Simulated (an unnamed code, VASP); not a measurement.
**Two plane-wave programs on Hf18AlH11C3O37**

```
Hf O H Al C
1.0
    10.77631    0.00000    0.00000
     5.38815    9.33256    0.00000
     0.00000    0.00000   19.89941
Hf O H Al C
18 37 11 1 3
Direct
  0.88889 0.22222 0.16248
  0.22222 0.22222 0.16248
  0.55556 0.22222 0.16248
  0.88889 0.55556 0.16248
  0.22222 0.55556 0.16248
  0.55556 0.55556 0.16248
  0.88889 0.88889 0.16248
  0.22222 0.88889 0.16248
  0.55556 0.88889 0.16248
  0.99791 0.00037 0.30529
  0.33527 0.00027 0.30529
  0.66872 0.99588 0.30331
  0.99893 0.33539 0.30593
  0.32845 0.32554 0.30444
  0.67925 0.32540 0.30441
  0.00032 0.66722 0.30528
  0.32332 0.68652 0.31251
  0.66580 0.66698 0.30525
  0.10757 0.44349 0.34368
  0.49644 0.33834 0.38101
  0.78217 0.44355 0.34368
  0.09222 0.79047 0.34165
  0.45083 0.79028 0.34151
  0.77843 0.77656 0.34464
  0.10745 0.11806 0.34362
  0.44634 0.10711 0.34464
  0.77975 0.10724 0.34466
  0.00000 0.00000 0.19933
  0.33333 0.00000 0.19933
  0.66667 0.00000 0.19933
  0.00000 0.33333 0.19933
  0.33333 0.33333 0.19933
  0.66667 0.33333 0.19933
  0.00000 0.66667 0.19933
  0.33333 0.66667 0.19933
  0.66667 0.66667 0.19933
  0.88633 0.22303 0.26757
  0.22389 0.22290 0.26760
  0.55227 0.22882 0.26708
  0.88773 0.55789 0.26684
  0.23926 0.54688 0.27498
  0.54723 0.54681 0.27490
  0.88410 0.88988 0.26581
  0.21885 0.89567 0.26979
  0.55938 0.88988 0.26580
  0.77778 0.77778 0.12563
  0.11111 0.77778 0.12563
  0.44444 0.77778 0.12563
  0.77778 0.11111 0.12563
  0.11111 0.11111 0.12563
  0.44444 0.11111 0.12563
  0.77778 0.44444 0.12563
  0.11111 0.44444 0.12563
  0.44444 0.44444 0.12563
  0.36184 0.61090 0.40107
  0.30490 0.85243 0.46703
  0.54568 0.23955 0.39726
  0.66726 0.32133 0.52648
  0.68733 0.43715 0.46991
  0.58806 0.50564 0.54465
  0.12179 0.93719 0.49248
  0.25470 0.92673 0.54960
  0.20381 0.04374 0.47853
  0.23770 0.50820 0.54460
  0.34078 0.32373 0.52638
  0.20571 0.44080 0.46980
  0.43243 0.46742 0.45758
  0.61069 0.42871 0.50354
  0.22170 0.94013 0.49679
  0.29123 0.43110 0.50348
```

Alike in both runs: task single point; functional RPBE; k mesh 1 × 1 × 1; occupations gaussian, width 0.03 eV; no spin polarisation.

|  | VASP | unnamed code |
| --- | --- | --- |
| version | VASP 6.6.1 | unnamed code |
| potentials or method | VASP PAW PBE potentials, release 64 (Hf_pv, O, H, Al, C) | scalar-relativistic, plane waves, PAW |
| plane-wave cutoff (eV) | 520 | 420 |
| valence electrons in the cell | 428 | 716 |

The unnamed code gave:

* rms of the force components (eV/Å): 0.259

Q: Which values does VASP return?

A: rms of the force components (eV/Å): 0.244.

VASP's potentials were made for PBE, not for RPBE. VASP's potentials hold 428 valence electrons a cell and the unnamed code's 716, so a difference there can come from the potentials and not from the codes.

Spin-orbit coupling is off throughout.

How long it took:

- unnamed code: 11 s of wall time on 1 NVIDIA H100 GPU, with 4 threads of an AMD EPYC 7R13 (Zen 3).

Each run was timed once on a shared host, so it is rough. A run may also have computed things that aren't shown. The unnamed code was a development build.
